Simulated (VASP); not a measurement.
A run of VASP 6.6.1 is set up as follows.

File INCAR:

```
SYSTEM = Rb
ALGO = Normal
EDIFF = 1E-7
EDIFFG = -0.005
ENCUT = 500
GGA = PS
GGA_COMPAT = .False.
IBRION = 2
ISIF = 3
ISMEAR = -1
LASPH = .True.
LCHARG = .False.
LREAL = .False.
LWAVE = .False.
NELM = 120
NELMIN = 4
NSW = 60
PREC = Accurate
SIGMA = 0.08
```

File KPOINTS:

```
k-points
0
Gamma
  9 9 9
  0 0 0
```

POSCAR

```
Rb
1.0
    0.0000000000      3.5183256500      3.5183256500
    3.5183256500      0.0000000000      3.5183256500
    3.5183256500      3.5183256500      0.0000000000
Rb
1
Direct
    0.0000000000      0.0000000000      0.0000000000
```

Potentials or basis: VASP PAW PBE potentials, release 64 (Rb_sv).

Launch:

```sh
$ cat potpaw_PBE.64/Rb_sv/POTCAR > POTCAR
$ mpirun -np 1 vasp_std > vasp.out
```

**Question.** What does it give for the relaxed volume?

**Answer.** 86.56 Å³/atom.

**Question.** What does it give for the space group after relaxing (to 0.1 Å)?

**Answer.** Fm-3m (No. 225).

**Question.** Estimate the band gap on the k mesh.

**Answer.** Zero (an odd number of electrons rules out a gap without spin polarisation).

**Question.** Predict the relaxed cell.

**Answer.** a = 4.965 Å, b = 4.965 Å, c = 4.965 Å, α = 60.00°, β = 60.00°, γ = 60.00°.

Final structure:
```yaml
crystal:
  lattice:
    - [0.00000, 3.51104, 3.51104]
    - [3.51104, 0.00000, 3.51104]
    - [3.51104, 3.51104, 0.00000]
  atoms:
    - { symbol: Rb, position: [0.00000, 0.00000, 0.00000] }
```

Caveat: the PAW data sets were made with another functional, which shifts forces and pressure a little.

Run time: the PBEsol cell relaxation behind this took 54 s of wall time on one MPI rank of Intel Xeon (Emerald Rapids). The host was shared with other jobs.
